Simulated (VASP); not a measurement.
## Pb: single point with PBE0

Pb:

```
Pb
1.0
     0.00000    2.47502    2.47502
     2.47502    0.00000    2.47502
     2.47502    2.47502    0.00000
Pb
1
Cartesian
  0.0000 0.0000 0.0000
```

* Program: VASP 6.6.1
* Task: single point
* Functional: PBE0
* Potentials or basis: VASP PAW PBE potentials, release 64 (Pb_d)
* Cutoff: 520 eV
* k mesh: 7 × 7 × 7
* Occupations: fermi-dirac, width 0.05 eV
* Spin: non-collinear spin, zero start, spin-orbit coupling
* Starting moments: [[0.0, 0.0, 0.0]] μB

```json
{"Pressure": "1.4 GPa", "Net moment": "0.00 μB per cell", "Valence electrons inside the program's atomic spheres": "Pb 11.99"}
```

Moments on the atoms (μB; x, y, z):
```
Pb  0.00 0.00 0.00
```

Run time: 37 min on 4 MPI ranks on Intel(R) Xeon(R) Platinum 8488C (Sapphire Rapids) (shared host), peak memory 0.26 GiB a rank.

Caveat: the PAW data sets were made with another functional, which shifts forces and pressure a little.
